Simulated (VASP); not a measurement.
# YbGe2 in VASP: a series of runs

Runs on YbGe2. Level: PBEsol. Tasks: single point, relaxation of shape and atoms at fixed volume.

Program: VASP 6.6.1. These are calculated values, not measurements. Logs are shortened: lines on timing, memory, paths and dates and some standing lists are left out, and cuts for length are marked.

### Step 1. The cell of the first run

It takes space group P6/mmm (No. 191, hexagonal). Conventional cell: a = 4.343 Å, b = 4.343 Å, c = 3.970 Å, α = 90.00°, β = 90.00°, γ = 120.00°. Within 4.4 Å of Yb (site symmetry 6/mmm) lie 12 Ge at 3.20 Å and 8 Yb at 3.97 to 4.34 Å. Ge (site symmetry -6m2) has 3 Ge at 2.51 Å and 6 Yb at 3.20 Å within 3.3 Å.

### Step 2. Single point, PBEsol (21.61 Å³/atom)

Input file INCAR:

```
SYSTEM = YbGe2
PREC = Accurate ; ENCUT = 520
EDIFF = 1E-6 ; ISMEAR = 0
SIGMA = 0.05 ; LREAL = .FALSE.
LASPH = .TRUE. ; NELM = 80
ALGO = Normal ; ISIF = 2
LWAVE = .FALSE. ; LCHARG = .FALSE.
GGA = PS ; NBANDS = 33
```

Input file KPOINTS:

```
regular mesh
0
G
  10 10 8
  0 0 0
```

Input file POSCAR:

```
YbGe2
1.0
    4.3425138344      0.0000000000      0.0000000000
   -2.1712569172      3.7607272969      0.0000000000
    0.0000000000      0.0000000000      3.9697343821
Yb Ge
1 2
Direct
    0.0000000000      0.0000000000      0.0000000000
    0.3333333333      0.6666666667      0.5000000000
    0.6666666667      0.3333333333      0.5000000000
```

Potentials or basis: VASP PAW PBE potentials, release 64 (Yb, Ge_d).

Command:

```console
> cat potpaw_PBE.64/Yb/POTCAR potpaw_PBE.64/Ge_d/POTCAR > POTCAR
> mpirun -np 1 vasp_std > vasp.out
```

OUTCAR:

```text
SYSTEM = YbGe2
   PREC = Accurate
   ENCUT = 520
   EDIFF = 1E-6
   ISMEAR = 0
   LREAL = .FALSE.
   LASPH = .TRUE.
   NELM = 80
   ISIF = 2
   GGA = PS

 ion  position               nearest neighbor table
   1  0.000  0.000  0.000-   2 3.20   3 3.20   2 3.20   3 3.20   3 3.20   3 3.20   2 3.20   2 3.20
                             3 3.20   3 3.20   2 3.20   2 3.20
   2  0.333  0.667  0.500-   3 2.51   3 2.51   3 2.51   1 3.20   1 3.20   1 3.20   1 3.20   1 3.20
                             1 3.20
   3  0.667  0.333  0.500-   2 2.51   2 2.51   2 2.51   1 3.20   1 3.20   1 3.20   1 3.20   1 3.20
                             1 3.20

  LATTYP: Found a hexagonal cell.
 ALAT       =     4.3425138344
 C/A-ratio  =     0.9141558400

  Lattice vectors:

 A1 = (   4.3425138344,   0.0000000000,   0.0000000000)
 A2 = (  -2.1712569172,   3.7607272969,   0.0000000000)
 A3 = (   0.0000000000,   0.0000000000,   3.9697343821)

Analysis of symmetry for initial positions (statically):
=====================================================================
 Subroutine PRICEL returns:
 Original cell was already a primitive cell.

 Routine SETGRP: Setting up the symmetry group for a
 hexagonal supercell.

 Subroutine GETGRP returns: Found 24 space group operations
 (whereof 24 operations were pure point group operations)
 out of a pool of 24 trial point group operations.

The static configuration has the point symmetry D_6h.

Analysis of symmetry for dynamics (positions and initial velocities):
=====================================================================
 Subroutine PRICEL returns:
 Original cell was already a primitive cell.

 Routine SETGRP: Setting up the symmetry group for a
 hexagonal supercell.

 Subroutine GETGRP returns: Found 24 space group operations
 (whereof 24 operations were pure point group operations)
 out of a pool of 24 trial point group operations.

The dynamic configuration has the point symmetry D_6h.

 Subroutine INISYM returns: Found 24 space group operations
 (whereof 24 operations are pure point group operations),
 and found     1 'primitive' translations

----------------------------------------------------------------------------------------

                                     Primitive cell

  volume of cell :      64.8298

  direct lattice vectors                    reciprocal lattice vectors
     4.342513834  0.000000000  0.000000000     0.230281362  0.132953006  0.000000000
    -2.171256917  3.760727297  0.000000000     0.000000000  0.265906013  0.000000000
[... 81 lines left out ...]
   ISPIN  =      1    spin polarized calculation?
   LNONCOLLINEAR =      F non collinear calculations
   LSORBIT =      F    spin-orbit coupling
   LASPH  =      T    aspherical Exc in radial PAW
   ENCUT  =  520.0 eV  38.22 Ry    6.18 a.u.   8.07  8.07  7.38*2*pi/ulx,y,z
   NELM   =     80;   NELMIN=  2; NELMDL= -5     # of ELM steps
   EDIFF  = 0.1E-05   stopping-criterion for ELM
   LREAL  =      F    real-space projection
   EDIFFG = 0.1E-04   stopping-criterion for IOM
   NSW    =      0    number of steps for IOM
   IBRION =     -1    ionic relax: 0-MD 1-quasi-New 2-CG
   NFREE  =      0    steps in history (QN), initial steepest desc. (CG)
   ISIF   =      2    stress and relaxation
   ISYM   =      2    0-nonsym 1-usesym 2-fastsym
   POTIM  = 0.5000    time-step for ionic-motion
   TEBEG  =    0.0;   TEEND  =   0.0 temperature during run
   PSTRESS=    0.0 pullay stress
   NELECT =      52.0000    total number of electrons
   NUPDOWN=      -1.0000    fix difference up-down
   EMIN   =  10.00;   EMAX   =-10.00  energy-range for DOS
   EFERMI =   0.00;   METHOD = LEGACY
   ISMEAR =     0;   SIGMA  =   0.05  broadening in eV -4-tet -1-fermi 0-gaus
   EFERMI_NEDOS =   21; number of points for ismear=-14 and -15
   IALGO  =     38    algorithm
   IMIX   =      4    mixing-type and parameters
     AMIX     =   0.40;   BMIX     =  1.00
     AMIX_MAG =   1.60;   BMIX_MAG =  1.00
  volume/ion in A,a.u.               =      21.61       145.83
  Fermi-wavevector in a.u.,A,eV,Ry     =   1.521077  2.874418 31.479450  2.313674
  Thomas-Fermi vector in A             =   2.629841
   LORBIT       =      0    0 simple, 1 ext, 2 COOP (PROOUT), +10 PAW based schemes
   GGA     = PS    functional components
   LHFCALC =     F    Hartree Fock is set to
   AEXX    =    0.0000 exact exchange contribution
   IVDW    =     0    specifies the selected vdW correction
   LEPSILON=     F    determine dielectric tensor
   LRPA    =     F    only Hartree local field effects (RPA)
 non-spin polarized calculation
 Gauss-broadening in eV      SIGMA  =   0.05
  energy-cutoff  :      520.00
  volume of cell :       64.83
 maximum number of plane-waves:      1762
   NGX = 17   NGY = 17   NGZ = 15

 number of electron      52.0000008 magnetization

 Free energy of the ion-electron system (eV)
  ---------------------------------------------------
  ext. energy  EPLUGINS =         0.00000000
  ---------------------------------------------------
  free energy    TOTEN  =       -15.22727884 eV

  energy without entropy =      -15.22469342  energy(sigma->0) =      -15.22598613

 E-fermi :   4.7044     XC(G=0): -11.1243

 val. band max:        4.6937255205   @ k =   0.4000   0.0000   0.2500
 cond. band min:       4.7157469992   @ k =   0.1000   0.1000   0.0000
 fundamental gap:      0.0220214787
 Fermi energy:         4.7043804564

 k-point     1 :       0.0000    0.0000    0.0000
  band No.  band energies     occupation
      1     -46.8245      2.00000
      2     -19.7794      2.00000
      3     -19.7794      2.00000
      4     -19.7325      2.00000
      5     -19.7026      2.00000
      6     -19.7026      2.00000
[... 853 lines left out ...]
     32      10.0185      0.00000
     33      10.8324      0.00000

 [... further k-points ...]
[... 5 lines left out ...]
  --------------------------------------------------------------------------------------
  -------------------------------------------------------------------------------------
  Total       -0.7414672     -0.7414672     -0.7759118      0.0000000     -0.0000000     -0.0000000
  in kB      -18.3243260    -18.3243260    -19.1755764      0.0000000     -0.0000000     -0.0000000
  external PRESSURE =     -18.6080762 kB  Pullay stress =       0.0000000 kB

 VOLUME and BASIS-vectors are now :
 -----------------------------------------------------------------------------
  energy-cutoff  :      520.00
  volume of cell :       64.83
      direct lattice vectors                 reciprocal lattice vectors
     4.342513834  0.000000000  0.000000000     0.230281362  0.132953006  0.000000000
    -2.171256917  3.760727297  0.000000000     0.000000000  0.265906013  0.000000000
     0.000000000  0.000000000  3.969734382     0.000000000  0.000000000  0.251906023

 POSITION                                       TOTAL-FORCE (eV/Angst)
 -----------------------------------------------------------------------------------
      0.00000      0.00000      0.00000        -0.000000      0.000000      0.000000
     -0.00000      2.50715      1.98487         0.000000      0.000000      0.000000
      2.17126      1.25358      1.98487        -0.000000      0.000000     -0.000000
 -----------------------------------------------------------------------------------
    total drift:                                0.000000     -0.000000     -0.000000

  FREE ENERGIE OF THE ION-ELECTRON SYSTEM (eV)
  ---------------------------------------------------
  free  energy   TOTEN  =       -15.2272788446 eV

  energy  without entropy=      -15.2246934215  energy(sigma->0) =      -15.22598613
```

OSZICAR:

```text
N       E                     dE             d eps       ncg     rms          rms(c)
DAV:   1     0.382037582499E+03    0.38204E+03   -0.21836E+04  6583   0.890E+03
DAV:   2     0.580761475536E+02   -0.32396E+03   -0.31339E+03  5901   0.107E+03
DAV:   3    -0.740391199718E+01   -0.65480E+02   -0.64507E+02  5585   0.221E+02
[... 29 lines left out ...]
DAV:  33    -0.152272727011E+02    0.33711E-03   -0.65064E-04  7840   0.103E+00    0.174E-01
DAV:  34    -0.152272799204E+02   -0.72193E-05   -0.16138E-04  7828   0.173E-01    0.947E-02
DAV:  35    -0.152272795924E+02    0.32798E-06   -0.12985E-05  6485   0.534E-02    0.636E-02
DAV:  36    -0.152272807578E+02   -0.11653E-05   -0.57407E-07  3862   0.220E-02    0.626E-02
DAV:  37    -0.152272789484E+02    0.18094E-05   -0.46131E-06  4349   0.927E-02    0.289E-02
DAV:  38    -0.152272788446E+02    0.10383E-06   -0.55222E-07  3015   0.328E-02
   1 F= -.15227279E+02 E0= -.15225986E+02  d E =-.258542E-02
```

Wall time 2.8 min (1 thread of Intel Xeon 6975P-C (Granite Rapids), shared host); peak memory 0.29 GiB.

Results:

| Quantity | Value |
| --- | --- |
| Free energy | -15.2273 eV |
| Pressure | -1.9 GPa |
| Band gap on the k mesh | zero (bands 26 and 27 overlap by 0.72 eV) |

Caveat: the PAW data sets were made with another functional, which shifts forces and pressure a little; spin-orbit coupling is left out, which moves the levels of the heavy elements. Spin polarisation is off, so any magnetic state and its effect on volume and gap are missing.

### Step 3. Single point, PBEsol (atom 1 (Yb) moved 0.12 Å along y)

Input file INCAR:

```
SYSTEM = YbGe2
PREC = Accurate
ENCUT = 520
EDIFF = 1E-6
ISMEAR = 0
SIGMA = 0.05
LREAL = .False.
LASPH = .True.
NELM = 80
ALGO = Normal
ISIF = 2
LWAVE = .False.
LCHARG = .False.
GGA = PS
NBANDS = 33
```

Input file KPOINTS:

```
Automatic mesh
0
Gamma
  10 10 8
  0 0 0
```

Input file POSCAR:

```
YbGe2
1.0
    4.2996581592      0.0000000000      0.0000000000
   -2.1498290796      3.7236131934      0.0000000000
    0.0000000000      0.0000000000      3.8935223627
Yb Ge
1 2
Direct
    0.0161133815      0.0322267630      0.0000000000
    0.3333333333      0.6666666667      0.5000000000
    0.6666666667      0.3333333333      0.5000000000
```

Potentials or basis: VASP PAW PBE potentials, release 64 (Yb, Ge_d).

Command:

```console
> cat potpaw_PBE.64/Yb/POTCAR potpaw_PBE.64/Ge_d/POTCAR > POTCAR
> mpirun -np 1 vasp_std > vasp.out
```

Wall time 5.7 min (1 thread of Intel Xeon 6975P-C (Granite Rapids), shared host); peak memory 0.45 GiB.

Results (log left out):

```yaml
Free_energy: -15.2229 eV
Pressure: -1.3 GPa
Largest_force: 0.337 eV/Å
Band_gap_on_the_k_mesh: zero (bands 26 and 27 overlap by 0.66 eV)
```

Forces in eV/Å, atoms in the order of the input:
```
Yb   0.000 -0.337  0.000
Ge   0.000  0.199  0.000
Ge   0.000  0.139  0.000
```

Stress tensor (GPa, compression positive):
```
-1.39  0.00  0.00
 0.00 -1.18  0.00
 0.00  0.00 -1.27
```

Levels at points of the mesh, in eV from the Fermi level:
```csv
k point,band 23,band 24,band 25,band 26,band 27,band 28,band 29,band 30
"(0.00, 0.00, 0.00)",-0.47,-0.36,-0.28,-0.12,0.11,1.92,1.95,3.16
"(0.50, 0.00, 0.00)",-0.44,-0.40,-0.38,-0.32,2.14,3.03,3.68,3.75
"(0.00, 0.50, 0.00)",-0.44,-0.40,-0.38,-0.33,2.21,3.03,3.58,3.78
"(0.00, 0.00, 0.50)",-0.40,-0.36,-0.27,-0.26,0.01,0.03,1.90,2.10
"(0.50, 0.00, 0.50)",-0.42,-0.42,-0.40,-0.37,0.05,3.56,4.96,5.12
"(0.00, 0.50, 0.50)",-0.42,-0.42,-0.40,-0.37,0.06,3.55,4.93,5.21
```

Caveat: the cell differs from its parent crystal (atom 1 (Yb) moved 0.12 Å along y); the PAW data sets were made with another functional, which shifts forces and pressure a little; spin-orbit coupling is left out, which moves the levels of the heavy elements. Spin polarisation is off, so any magnetic state and its effect on volume and gap are missing.

### Step 4. Relaxation of shape and atoms at fixed volume, PBEsol (19.95 Å³/atom)

This run uses another cell than the first one, of 19.95 Å³/atom.

Input file INCAR:

```
SYSTEM = YbGe2
PREC = Accurate ; ENCUT = 600
EDIFF = 1E-7 ; ISMEAR = 0
SIGMA = 0.05 ; LREAL = .FALSE.
LASPH = .TRUE. ; NELM = 80
ALGO = Normal ; ISIF = 4
LWAVE = .FALSE. ; LCHARG = .FALSE.
GGA = PS ; IBRION = 2
NSW = 60 ; EDIFFG = -0.01
```

Input file KPOINTS:

```
regular mesh
0
G
  10 10 8
  0 0 0
```

Input file POSCAR:

```
YbGe2
1.0
    4.2491313198      0.0000000000      0.0000000000
   -2.1245656599      3.6798556670      0.0000000000
    0.0000000000      0.0000000000      3.8272026395
Yb Ge
1 2
Direct
    0.0000000000      0.0000000000      0.0000000000
    0.3333333333      0.6666666667      0.5000000000
    0.6666666667      0.3333333333      0.5000000000
```

Command:

```console
> cat potpaw_PBE.64/Yb/POTCAR potpaw_PBE.64/Ge_d/POTCAR > POTCAR
> mpirun -np 1 vasp_std > vasp.out
```

It took 8.3 min on 1 thread of Intel Xeon 6975P-C (Granite Rapids), shared host; peak memory 0.32 GiB.

It converged, with:

```yaml
Free_energy: -15.2263 eV
Energy_gained_by_relaxing: 0.1 meV/atom
Ionic_steps: 3
Pressure_after_relaxing: 2.3 GPa
Band_gap_on_the_k_mesh: zero (bands 26 and 27 overlap by 0.70 eV)
```

Step by step:
```tsv
step	energy change (eV)	largest force (eV/Å)	pressure (GPa)	volume (Å³)
1	0.0000	0.0000	2.44	59.84
2	-0.0002	0.0000	2.25	59.84
3	-0.0002	0.0000	2.32	59.84
```

Final structure:
```yaml
crystal:
  lattice:
    - [4.25545, 0.00000, 0.00000]
    - [-2.12773, 3.68533, 0.00000]
    - [0.00000, 0.00000, 3.81584]
  atoms:
    - { symbol: Yb, position: [0.00000, 0.00000, 0.00000] }
    - { symbol: Ge, position: [0.33333, 0.66667, 0.50000] }
    - { symbol: Ge, position: [0.66667, 0.33333, 0.50000] }
```

Levels at points of the mesh, in eV from the Fermi level:
```csv
k point,band 24,band 25,band 26,band 27,band 28,band 29
"(0.00, 0.00, 0.00)",-0.41,-0.32,-0.12,0.04,1.93,1.93
"(0.50, 0.00, 0.00)",-0.45,-0.44,-0.37,2.33,3.12,3.63
"(0.00, 0.00, 0.50)",-0.41,-0.24,-0.24,-0.22,-0.22,2.01
"(0.50, 0.00, 0.50)",-0.47,-0.45,-0.43,0.10,3.65,5.01
```

Caveat: the PAW data sets were made with another functional, which shifts forces and pressure a little; spin-orbit coupling is left out, which moves the levels of the heavy elements. Spin polarisation is off, so any magnetic state and its effect on volume and gap are missing.

### Step 5. Overview

| task | cell | cutoff (eV) | gap on the mesh (eV) | pressure (GPa) |
| --- | --- | --- | --- | --- |
| single point | a = 4.343, b = 4.343, c = 3.970 Å, angles 90.0, 90.0, 120.0°, 3 atoms, atomic positions A | 520 | none | -1.9 |
| single point | a = 4.300, b = 4.300, c = 3.894 Å, angles 90.0, 90.0, 120.0°, 3 atoms, atomic positions B | 520 | none | -1.3 |
| relaxation of shape and atoms at fixed volume | relaxed from a = 4.249, b = 4.249, c = 3.827 Å, angles 90.0, 90.0, 120.0°, 3 atoms, atomic positions A | 600 | none | 2.3 |

Alike in all rows: level PBEsol; potentials or basis VASP PAW PBE potentials, release 64 (Yb, Ge_d); no spin polarisation; k mesh 10 × 10 × 8; smearing gaussian 0.05 eV.

Caveats: the PAW data sets were made with another functional, which shifts forces and pressure a little; spin-orbit coupling is left out, which moves the levels of the heavy elements.

Total energies depend on the potentials used, so only differences within one code and one set of settings carry meaning.

The gap in the log of VASP goes by the Fermi energy; the results here count the filled bands.